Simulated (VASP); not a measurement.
Wanted: the native input for a VASP 6.6.1 run.

- Task: single point
- Functional: PBEsol
- Potentials or basis: VASP PAW PBE potentials, release 64 (Mo_sv, Se)
- Cutoff: 500 eV
- k mesh: 14 × 14 × 14
- Occupations: gaussian, width 0.1 eV
- Spin: collinear spin
- Starting moments: [3.5, 0.0] μB
- Dipole correction: no
- Further INCAR settings: ALGO = Normal; EDIFF = 1e-06; NBANDS = 21

The structure of MoSe lies in POSCAR:

```
MoSe
1.0
    0.0000000000      2.9636343132      2.9636343132
    2.9636343132      0.0000000000      2.9636343132
    2.9636343132      2.9636343132      0.0000000000
Mo Se
1 1
Direct
    0.0000000000      0.0000000000      0.0000000000
    0.2500000000      0.2500000000      0.2500000000
```

One way to write it, as run:

INCAR

```
SYSTEM = MoSe
ALGO = Normal
EDIFF = 1E-6
ENCUT = 500
GGA = PS
GGA_COMPAT = .False.
ISIF = 2
ISMEAR = 0
ISPIN = 2
LASPH = .True.
LCHARG = .False.
LMAXMIX = 4
LORBIT = 11
LREAL = .False.
LWAVE = .False.
MAGMOM = 3.5 0
NBANDS = 21
NELM = 200
PREC = Accurate
SIGMA = 0.1
```

KPOINTS

```
k-points
0
Gamma
  14 14 14
  0 0 0
```

Potentials or basis: VASP PAW PBE potentials, release 64 (Mo_sv, Se).

Run with:

```sh
$ cat potpaw_PBE.64/Mo_sv/POTCAR potpaw_PBE.64/Se/POTCAR > POTCAR
$ mpirun -np 1 vasp_std > vasp.out
```

Results of the run:

```yaml
Pressure: -12.8 GPa
Net_moment: 1.33 μB per cell
Site_moments: Mo +1.17; Se -0.03 μB
Valence_electrons_inside_the_program's_atomic_spheres: Mo 12.23; Se 3.85
```

Caveat: the cell stands under tension; the PAW data sets were made with another functional, which shifts forces and pressure a little.

Wall time 3.8 min on 1 thread of Oxide Virtual Turin-like Processor (shared host), peak memory 0.28 GiB.
